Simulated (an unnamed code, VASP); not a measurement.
**One calculation of BN, two programs**

INCAR

```
SYSTEM = BN
  ALGO = Normal
  EDIFF = 1E-6
  ENCUT = 910
  GGA_COMPAT = .False.
  ISIF = 2
  ISMEAR = 0
  LASPH = .True.
  LCHARG = .True.
  LELF = .True.
  LREAL = .False.
  LVHAR = .True.
  LWAVE = .False.
  NBANDS = 16
  NELM = 120
  PREC = Accurate
  SIGMA = 0.1
```

Contents of KPOINTS:

```
k-points
0
Gamma
  9 9 4
  0 0 0
```

The input POSCAR:

```
BN
1.0
    2.5500000000      0.0000000000      0.0000000000
   -1.2750000000      2.2083647797      0.0000000000
    0.0000000000      0.0000000000      4.2100000000
B N
2 2
Direct
    0.3333333333      0.6666666667      0.0000000000
    0.6666666667      0.3333333333      0.5000000000
    0.3333333333      0.6666666667      0.3740000000
    0.6666666667      0.3333333333      0.8740000000
```

Input for the unnamed code:

```yaml
crystal:
  lattice:
    - [2.55, 0.0, 0.0]
    - [-1.275, 2.2083647797, 0.0]
    - [0.0, 0.0, 4.21]
  atoms:
    - { symbol: B, position: [0.3333333333, 0.6666666667, 0.0] }
    - { symbol: B, position: [0.6666666667, 0.3333333333, 0.5] }
    - { symbol: "N", position: [0.3333333333, 0.6666666667, 0.374] }
    - { symbol: "N", position: [0.6666666667, 0.3333333333, 0.874] }
basis:
  ecutwfc: 420
kpoints:
  mp_grid: { grid: [9, 9, 4] }
hamiltonian:
  xc: lda
  pseudopotentials: { kind: paw, paw: { folder: soft_1 } }
scf:
  occupations: { method: gaussian, width: 0.1 }
output:
  forces: true
  stress: true
  eigenvalues: true
```

Alike in both runs: task single point; functional LDA; k mesh 9 × 9 × 4; occupations gaussian, width 0.1 eV; no spin polarisation.

|  | VASP | unnamed code |
| --- | --- | --- |
| version | VASP 6.6.1 | unnamed code |
| potentials or method | VASP PAW LDA potentials, release 64 (B_h, N_h), cutoff 910 eV | scalar-relativistic, plane waves, PAW |
| valence electrons in the cell | 16 | 16 |

The unnamed code gave:

* gap on the k mesh at the Fermi level (eV): 4.95
* least direct gap on the mesh (eV): 8.11
* rms of the force components (eV/Å): 0.037

Q: What did VASP give for the same quantities?

A: gap on the k mesh at the Fermi level (eV): 4.94; least direct gap on the mesh (eV): 8.11; rms of the force components (eV/Å): 0.036.

LDA's correlation is that of Perdew and Zunger in VASP and of Perdew and Wang (1992) in the unnamed code. Atom by atom the forces differ by 0.001 eV/Å (rms over components).

Noted on VASP's run: the cutoff is short for stress, so the pressure is rough.

How long it took:

|  | unnamed code | VASP |
| --- | --- | --- |
| wall time | 0.6 s | not given |
| run on | 4 threads | 1 core |
| processor | Intel Xeon Platinum 8375C (Ice Lake) | AMD EPYC 7R13 (Zen 3) |
| launch command | `dft run input.yaml --threads 4 --pin off --max-ram 10240MiB --backend cpu --events-out ev --progress --plain --runs-dir out` | `mpirun -np 1 vasp_std > vasp.out` |

Each time is that of a single run on a shared host, so it is rough. A time includes anything else that the run computed. The unnamed code was a development build. These times show the scale of the cost.
